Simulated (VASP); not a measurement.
Input of a VASP 6.6.1 run:

INCAR

```
PREC = Accurate
ENCUT = 520
EDIFF = 1E-6
ISMEAR = 0
SIGMA = 0.15
LREAL = F
LASPH = T
NELM = 100
ALGO = Normal
ISIF = 2
LWAVE = F
LCHARG = F
GGA = PE
NBANDS = 11
```

KPOINTS

```
regular mesh
0
Gamma
  14 14 14
```

POSCAR

```
Sr
1.0
    0.0000000000      2.7989620000      2.7989620000
    2.7989620000      0.0000000000      2.7989620000
    2.7989620000      2.7989620000      0.0000000000
Sr
1
Direct
    0.0000000000      0.0000000000      0.0000000000
```

Potentials or basis: VASP PAW PBE potentials, release 64 (Sr_sv).

Run with:

```sh
$ cat potpaw_PBE.64/Sr_sv/POTCAR > POTCAR
$ mpirun -np 1 vasp_std > vasp.out
```

Task: What does it give for the pressure?

Result: 3.8 GPa.

Caveat: the cell differs from its parent crystal (strain -0.080 along x and y, -0.080 along z); the cell stands under pressure.

Time and hardware: the PBE single point behind this took 87 s (wall time) on one MPI rank of Intel Xeon 8259CL. The host was shared, so the time is rough.
